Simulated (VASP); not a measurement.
Wanted: the native input for a VASP 6.6.1 run.

```
Task                   : relaxation of cell and atoms
Functional             : PBEsol
Potentials or basis    : VASP PAW PBE potentials, release 64 (Ni)
Cutoff                 : 600 eV
k mesh                 : 26 × 26 × 26
Occupations            : gaussian, width 0.1 eV
Spin                   : no spin polarisation
Dipole correction      : no
Further INCAR settings : ALGO = Fast; EDIFF = 1e-07; IBRION = 2; EDIFFG = -0.01; NSW = 100; ISIF = 3
```

The structure of Ni lies in POSCAR:

```
Ni
1.0
    0.0000000000      2.0520687026      4.3197234927
    1.2159217432      0.0000000000      4.3197234927
    1.2159217432      2.0520687026      0.0000000000
Ni
2
Direct
    0.8682047863      0.8682047863      0.1317952137
    0.1317952137      0.1317952137      0.8682047863
```

One way to write it, as run:

INCAR

```
PREC = Accurate
ENCUT = 600
EDIFF = 1E-7
ISMEAR = 0
SIGMA = 0.1
LREAL = F
LASPH = T
NELM = 60
ALGO = Fast
ISIF = 3
LWAVE = F
LCHARG = F
GGA = PS
IBRION = 2
NSW = 100
EDIFFG = -0.01
KPAR = 4
```

KPOINTS

```
Automatic mesh
0
Gamma
  26 26 26
```

Potentials or basis: VASP PAW PBE potentials, release 64 (Ni).

Run with:

```sh
$ cat potpaw_PBE.64/Ni/POTCAR > POTCAR
$ mpirun -np 4 vasp_std > vasp.out
```

It gave:

```yaml
Relaxed_volume: 10.79 Å³/atom
Relaxed_cell: a = 4.778 Å, b = 4.483 Å, c = 2.387 Å, α = 82.03°, β = 68.32°, γ = 29.65°
Space_group_after_relaxing_to_0.1_Å: Fmmm (No. 69)
Energy_gained_by_relaxing: 0.1 meV/atom
Ionic_steps: 8
Pressure_after_relaxing: 0.1 GPa
Band_gap_on_the_k_mesh: zero (bands 10 and 11 overlap by 0.92 eV)
```

Caveat: the PAW data sets were made with another functional, which shifts forces and pressure a little; the run has no spin polarisation.

It took 44 min on 4 MPI ranks on Oxide Virtual Turin-like Processor, on a shared host, peak memory 0.88 GiB a rank.
